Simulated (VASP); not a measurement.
The system is NaF.

```xyz
4
Lattice="3.9405 0.0000 0.0000 -1.9703 3.4126 0.0000 0.0000 0.0000 4.6563" Properties=species:S:1:pos:R:3 pbc="T T T"
Na    0.0000    2.2750    1.1641
Na    1.9703    1.1375    3.4923
F     1.9703    1.1375    1.1641
F     0.0000    2.2750    3.4923
```

```yaml
Program: VASP 6.6.1
Task: relaxation of cell and atoms
Functional: r2SCAN
Potentials_or_basis: VASP PAW PBE potentials, release 64 (Na_pv, F)
Cutoff: 600 eV
k_mesh: 6 × 6 × 6
Occupations: fermi-dirac, width 0.02 eV
Spin: no spin polarisation
```

At the start: pressure -2.7 GPa; volume 15.65 Å³/atom.

Q: Where does the relaxation end?

A: Over 8 steps the energy falls by 11.5 meV/atom and the volume is 14.51 Å³/atom (-7.3 %); space group P6_3/mmc (No. 194, to 0.1 Å) before and after.

The path:
| step | energy change (eV) | largest force (eV/Å) | pressure (GPa) | volume (Å³) |
| --- | --- | --- | --- | --- |
| 1 | 0.0000 | 0.0000 | -2.71 | 62.61 |
| 2 | -0.0334 | 0.0000 | -1.50 | 60.25 |
| 3 | -0.0434 | 0.0000 | -0.63 | 58.90 |
| 4 | -0.0379 | 0.0000 | 1.63 | 56.26 |
| 5 | -0.0456 | 0.0000 | -0.08 | 58.14 |
| 6 | -0.0457 | 0.0000 | -0.01 | 58.06 |
| 7 | -0.0458 | 0.0000 | -0.01 | 58.04 |
| 8 | -0.0458 | 0.0000 | 0.00 | 58.03 |

Final structure:
```yaml
crystal:
  lattice:
    - [3.84757, 0.00000, 0.00000]
    - [-1.92378, 3.33209, 0.00000]
    - [0.00000, 0.00000, 4.52645]
  atoms:
    - { symbol: Na, position: [0.33333, 0.66667, 0.25000] }
    - { symbol: Na, position: [0.66667, 0.33333, 0.75000] }
    - { symbol: F, position: [0.66667, 0.33333, 0.25000] }
    - { symbol: F, position: [0.33333, 0.66667, 0.75000] }
```

Caveat: the PAW data sets were made with another functional, which shifts forces and pressure a little.

Timing: the r2SCAN cell relaxation behind this (4 atoms in its input) took 8.1 min of wall time on one MPI rank of Intel Xeon Platinum 8488C (Sapphire Rapids). Launch command: `mpirun -np 1 vasp_std > vasp.out`. The host was shared with other jobs, which can slow a run.
